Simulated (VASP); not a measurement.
# KRuC3 (Pm-3m) in VASP: single point with r2SCAN

Aim: the single point of KRuC3 with r2SCAN.

Everything below comes from runs of VASP 6.6.1. Logs are shortened: lines on timing, memory, paths and dates and some standing lists are left out, and cuts for length are marked.

### Step 1. The cell of the first run

Symmetry: Pm-3m, No. 221, cubic system. The conventional cell has a = 3.954 Å, b = 3.954 Å, c = 3.954 Å, α = 90.00°, β = 90.00°, γ = 90.00°. K (site symmetry m-3m) has 12 C at 2.80 Å and 8 Ru at 3.42 Å within 3.7 Å. C (site symmetry 4/mmm) has 2 Ru at 1.98 Å within 2.6 Å. Ru (site symmetry m-3m) has 6 C at 1.98 Å within 2.6 Å.

### Step 2. Single point, r2SCAN

Contents of POSCAR:

```
KRuC3
1.0
    3.9540724900      0.0000000000      0.0000000000
    0.0000000000      3.9540724900      0.0000000000
    0.0000000000      0.0000000000      3.9540724900
K C Ru
1 3 1
Direct
    0.0000000000      0.0000000000      0.0000000000
    0.0000000000      0.5000000000      0.5000000000
    0.5000000000      0.0000000000      0.5000000000
    0.5000000000      0.5000000000      0.0000000000
    0.5000000000      0.5000000000      0.5000000000
```

Contents of INCAR.step1:

```
PREC     = Accurate       # precision mode
ENCUT    = 660            # plane-wave cutoff, eV
ISMEAR   = 0              # smearing method
SIGMA    = 0.0298         # smearing width, eV
LREAL    = F              # projectors in reciprocal space
LASPH    = T              # aspherical terms in the spheres
NELM     = 120            # most SCF steps
NBANDS   = 26             # bands
GGA      = PE             # functional
ALGO     = Normal         # electronic algorithm
EDIFF    = 1E-5           # SCF threshold, eV
LWAVE    = T              # write WAVECAR
LCHARG   = F              # write CHGCAR
GGA_COMPAT= F
```

Contents of INCAR.step2:

```
PREC     = Accurate       # precision mode
ENCUT    = 660            # plane-wave cutoff, eV
EDIFF    = 1E-6           # SCF threshold, eV
ISMEAR   = 0              # smearing method
SIGMA    = 0.0298         # smearing width, eV
LREAL    = F              # projectors in reciprocal space
LASPH    = T              # aspherical terms in the spheres
NELM     = 120            # most SCF steps
ALGO     = Normal         # electronic algorithm
ISIF     = 2              # what is computed and relaxed
LWAVE    = F              # write WAVECAR
LCHARG   = T              # write CHGCAR
METAGGA  = R2SCAN         # meta-GGA
LMIXTAU  = T            
LELF     = T              # ELF
LVHAR    = T            
NBANDS   = 26             # bands
ISTART   = 1            
GGA_COMPAT= F
```

Contents of KPOINTS:

```
regular mesh
0
Gamma
  8 8 8
```

Potentials or basis: VASP PAW PBE potentials, release 64 (K_sv, C, Ru_pv).

The run is started by

```sh
> cat potpaw_PBE.64/K_sv/POTCAR potpaw_PBE.64/C/POTCAR potpaw_PBE.64/Ru_pv/POTCAR > POTCAR
> cp INCAR.step1 INCAR
> mpirun -np 1 vasp_std > vasp.out
> cp INCAR.step2 INCAR
> mpirun -np 1 vasp_std > vasp.out
```

OUTCAR:

```text
PREC = Accurate
   ENCUT = 660
   EDIFF = 1E-6
   ISMEAR = 0
   LREAL = F
   LASPH = T
   NELM = 120
   ISIF = 2
   METAGGA = R2SCAN
   ISTART = 1

 ion  position               nearest neighbor table
   1  0.000  0.000  0.000-   2 2.80   3 2.80   4 2.80   2 2.80   3 2.80   2 2.80   4 2.80   2 2.80
                             3 2.80   4 2.80   3 2.80   4 2.80   5 3.42   5 3.42   5 3.42   5 3.42
   2  0.000  0.500  0.500-   5 1.98   5 1.98   1 2.80   1 2.80   1 2.80   1 2.80
   3  0.500  0.000  0.500-   5 1.98   5 1.98   1 2.80   1 2.80   1 2.80   1 2.80
   4  0.500  0.500  0.000-   5 1.98   5 1.98   1 2.80   1 2.80   1 2.80   1 2.80
   5  0.500  0.500  0.500-   2 1.98   3 1.98   4 1.98   4 1.98   3 1.98   2 1.98   1 3.42   1 3.42
                             1 3.42   1 3.42   1 3.42   1 3.42   1 3.42   1 3.42

  LATTYP: Found a simple cubic cell.
 ALAT       =     3.9540724900

  Lattice vectors:

 A1 = (   3.9540724900,   0.0000000000,   0.0000000000)
 A2 = (   0.0000000000,   3.9540724900,   0.0000000000)
 A3 = (   0.0000000000,   0.0000000000,   3.9540724900)

Analysis of symmetry for initial positions (statically):
=====================================================================
 Subroutine PRICEL returns:
 Original cell was already a primitive cell.

 Routine SETGRP: Setting up the symmetry group for a
 simple cubic supercell.

 Subroutine GETGRP returns: Found 48 space group operations
 (whereof 48 operations were pure point group operations)
 out of a pool of 48 trial point group operations.

The static configuration has the point symmetry O_h .

Analysis of symmetry for dynamics (positions and initial velocities):
=====================================================================
 Subroutine PRICEL returns:
 Original cell was already a primitive cell.

 Routine SETGRP: Setting up the symmetry group for a
 simple cubic supercell.

 Subroutine GETGRP returns: Found 48 space group operations
 (whereof 48 operations were pure point group operations)
 out of a pool of 48 trial point group operations.

The dynamic configuration has the point symmetry O_h .

 Subroutine INISYM returns: Found 48 space group operations
 (whereof 48 operations are pure point group operations),
 and found     1 'primitive' translations

----------------------------------------------------------------------------------------

                                     Primitive cell

  volume of cell :      61.8207

  direct lattice vectors                    reciprocal lattice vectors
     3.954072490  0.000000000  0.000000000     0.252903811  0.000000000  0.000000000
     0.000000000  3.954072490  0.000000000     0.000000000  0.252903811  0.000000000
     0.000000000  0.000000000  3.954072490     0.000000000  0.000000000  0.252903811

  length of vectors
     3.954072490  3.954072490  3.954072490     0.252903811  0.252903811  0.252903811

  position of ions in fractional coordinates (direct lattice)
     0.000000000  0.000000000  0.000000000
     0.000000000  0.500000000  0.500000000
     0.500000000  0.000000000  0.500000000
     0.500000000  0.500000000  0.000000000
     0.500000000  0.500000000  0.500000000

  ion indices of the primitive-cell ions
   primitive index   ion index
                 1           1
                 2           2
                 3           3
                 4           4
                 5           5

----------------------------------------------------------------------------------------

 KPOINTS: regular mesh

Automatic generation of k-mesh.
 Grid dimensions read from file:
 generate k-points for:    8    8    8

 Generating k-lattice:

  Cartesian coordinates                     Fractional coordinates (reciprocal lattice)
     0.031612976  0.000000000  0.000000000     0.125000000  0.000000000  0.000000000
     0.000000000  0.031612976  0.000000000     0.000000000  0.125000000  0.000000000
     0.000000000  0.000000000  0.031612976     0.000000000  0.000000000  0.125000000

  Length of vectors
     0.031612976  0.031612976  0.031612976

  Shift w.r.t. Gamma in fractional coordinates (k-lattice)
     0.000000000  0.000000000  0.000000000

 Subroutine IBZKPT returns following result:
 ===========================================

 Found     35 irreducible k-points:

 Following reciprocal coordinates:
            Coordinates               Weight
  0.000000  0.000000  0.000000      1.000000
  0.125000  0.000000  0.000000      6.000000
  0.250000  0.000000  0.000000      6.000000
  0.375000  0.000000  0.000000      6.000000
  0.500000  0.000000  0.000000      3.000000
  0.125000  0.125000  0.000000     12.000000
[... 16 lines left out ...]
  0.375000  0.375000  0.125000     24.000000
  0.500000  0.375000  0.125000     24.000000
 [... further k-points ...]
   k-points           NKPTS =     35   k-points in BZ     NKDIM =     35   number of bands    NBANDS=     26
   number of dos      NEDOS =    301   number of ions     NIONS =      5
   total plane-waves  NPLWV =  46656
   dimension x,y,z NGX =    36 NGY =   36 NGZ =   36
   dimension x,y,z NGXF=    72 NGYF=   72 NGZF=   72
   ions per type =               1   3   1
   NGX,Y,Z   is equivalent  to a cutoff of  15.14, 15.14, 15.14 a.u.
   NGXF,Y,Z  is equivalent  to a cutoff of  30.27, 30.27, 30.27 a.u.
 SYSTEM =  unknown system
   PREC   = accura    normal or accurate (medium, high low for compatibility)
   ISTART =      1    job   : 0-new  1-cont  2-samecut
   ICHARG =      0    charge: 1-file 2-atom 10-const
   ISPIN  =      1    spin polarized calculation?
   LNONCOLLINEAR =      F non collinear calculations
   LSORBIT =      F    spin-orbit coupling
   LASPH  =      T    aspherical Exc in radial PAW
   ENCUT  =  660.0 eV  48.51 Ry    6.96 a.u.   8.28  8.28  8.28*2*pi/ulx,y,z
   NELM   =    120;   NELMIN=  2; NELMDL=  0     # of ELM steps
   EDIFF  = 0.1E-05   stopping-criterion for ELM
   LREAL  =      F    real-space projection
   EDIFFG = 0.1E-04   stopping-criterion for IOM
   NSW    =      0    number of steps for IOM
   IBRION =     -1    ionic relax: 0-MD 1-quasi-New 2-CG
   NFREE  =      0    steps in history (QN), initial steepest desc. (CG)
   ISIF   =      2    stress and relaxation
   ISYM   =      2    0-nonsym 1-usesym 2-fastsym
   POTIM  = 0.5000    time-step for ionic-motion
   TEBEG  =    0.0;   TEEND  =   0.0 temperature during run
   PSTRESS=    0.0 pullay stress
   NELECT =      35.0000    total number of electrons
   NUPDOWN=      -1.0000    fix difference up-down
   EMIN   =  10.00;   EMAX   =-10.00  energy-range for DOS
   EFERMI =   0.00;   METHOD = LEGACY
   ISMEAR =     0;   SIGMA  =   0.03  broadening in eV -4-tet -1-fermi 0-gaus
   EFERMI_NEDOS =   21; number of points for ismear=-14 and -15
   IALGO  =     38    algorithm
   IMIX   =      4    mixing-type and parameters
     AMIX     =   0.40;   BMIX     =  1.00
     AMIX_MAG =   1.60;   BMIX_MAG =  1.00
  volume/ion in A,a.u.               =      12.36        83.44
  Fermi-wavevector in a.u.,A,eV,Ry     =   1.354315  2.559283 24.955370  1.834168
  Thomas-Fermi vector in A             =   2.481497
   LORBIT       =      0    0 simple, 1 ext, 2 COOP (PROOUT), +10 PAW based schemes
   METAGGA = R2SCAN    functional components
   LHFCALC =     F    Hartree Fock is set to
   AEXX    =    0.0000 exact exchange contribution
   IVDW    =     0    specifies the selected vdW correction
   LEPSILON=     F    determine dielectric tensor
   LRPA    =     F    only Hartree local field effects (RPA)
 non-spin polarized calculation
 Gauss-broadening in eV      SIGMA  =   0.03
  energy-cutoff  :      660.00
  volume of cell :       61.82
 maximum number of plane-waves:      2409
 NGX is ok and might be reduce to    36

 number of electron      35.0000002 magnetization

 Free energy of the ion-electron system (eV)
  ---------------------------------------------------
  ext. energy  EPLUGINS =         0.00000000
  ---------------------------------------------------
  free energy    TOTEN  =       -52.42902885 eV

  energy without entropy =      -52.42609351  energy(sigma->0) =      -52.42756118

 E-fermi :   5.6900     XC(G=0): -12.0443

 val. band max:        5.6891468384   @ k =   0.3750   0.1250   0.0000
 cond. band min:       5.6970603998   @ k =   0.2500   0.2500   0.1250
 fundamental gap:      0.0079135615
 Fermi energy:         5.6900496464

 k-point     1 :       0.0000    0.0000    0.0000
  band No.  band energies     occupation
      1     -40.4801      2.00000
      2     -40.4801      2.00000
      3     -40.4801      2.00000
      4     -25.0115      2.00000
      5      -7.9596      2.00000
      6      -7.8684      2.00000
[... 18 lines left out ...]
     25      12.6118      0.00000
     26      12.6141      0.00000

 k-point     2 :       0.1250    0.0000    0.0000
  band No.  band energies     occupation
      1     -40.4809      2.00000
      2     -40.4799      2.00000
      3     -40.4799      2.00000
      4     -25.0081      2.00000
      5      -8.3792      2.00000
      6      -7.8611      2.00000
[... 18 lines left out ...]
     25      12.8379      0.00000
     26      12.9400      0.00000

 k-point     3 :       0.2500    0.0000    0.0000
  band No.  band energies     occupation
      1     -40.4828      2.00000
      2     -40.4796      2.00000
      3     -40.4796      2.00000
      4     -24.9998      2.00000
      5      -8.7747      2.00000
      6      -7.8434      2.00000
[... 572 lines left out ...]
 k-point    23 :       0.3750    0.3750    0.1250
  band No.  band energies     occupation
      1     -40.4836      2.00000
      2     -40.4835      2.00000
      3     -40.4790      2.00000
      4     -24.9723      2.00000
      5      -8.5141      2.00000
      6      -8.3219      2.00000
[... 18 lines left out ...]
     25      14.3889      0.00000
     26      15.0640      0.00000

 k-point    24 :       0.5000    0.3750    0.1250
  band No.  band energies     occupation
      1     -40.4843      2.00000
      2     -40.4834      2.00000
      3     -40.4789      2.00000
      4     -24.9695      2.00000
      5      -8.5007      2.00000
      6      -8.3084      2.00000
[... 18 lines left out ...]
     25      14.9499      0.00000
     26      15.3359      0.00000

 [... further k-points ...]

------------------------ aborting loop because EDIFF is reached ----------------------------------------

  FORCE on cell =-STRESS in cart. coord.  units (eV):
  Direction    XX          YY          ZZ          XY          YZ          ZX
  --------------------------------------------------------------------------------------
  -------------------------------------------------------------------------------------
  Total        4.2849292      4.2849292      4.2849292      0.0000000     -0.0000000      0.0000000
  in kB      111.0504566    111.0504566    111.0504566      0.0000000     -0.0000000      0.0000000
  external PRESSURE =     111.0504566 kB  Pullay stress =       0.0000000 kB

 VOLUME and BASIS-vectors are now :
 -----------------------------------------------------------------------------
  energy-cutoff  :      660.00
  volume of cell :       61.82
      direct lattice vectors                 reciprocal lattice vectors
     3.954072490  0.000000000  0.000000000     0.252903811  0.000000000  0.000000000
     0.000000000  3.954072490  0.000000000     0.000000000  0.252903811  0.000000000
     0.000000000  0.000000000  3.954072490     0.000000000  0.000000000  0.252903811

 POSITION                                       TOTAL-FORCE (eV/Angst)
 -----------------------------------------------------------------------------------
      0.00000      0.00000      0.00000         0.000000      0.000000      0.000000
      0.00000      1.97704      1.97704         0.000000      0.000000      0.000000
      1.97704      0.00000      1.97704         0.000000      0.000000      0.000000
      1.97704      1.97704      0.00000         0.000000      0.000000      0.000000
      1.97704      1.97704      1.97704         0.000000      0.000000      0.000000
 -----------------------------------------------------------------------------------
    total drift:                                0.000000      0.000000      0.000000

  FREE ENERGIE OF THE ION-ELECTRON SYSTEM (eV)
  ---------------------------------------------------
  free  energy   TOTEN  =       -52.4290288510 eV

  energy  without entropy=      -52.4260935137  energy(sigma->0) =      -52.42756118
```

It took 3.3 min on 1 thread of Intel Xeon (Emerald Rapids), shared host; peak memory 0.27 GiB.

Results:

* Free energy: -52.4290 eV
* Pressure: 11.1 GPa
* Band gap on the k mesh: zero (an odd number of electrons rules out a gap without spin polarisation)

Caveat: the cell stands under pressure; the PAW data sets were made with another functional, which shifts forces and pressure a little; an odd number of electrons without spin polarisation forces a metal; a magnetic or distorted state may lie lower.
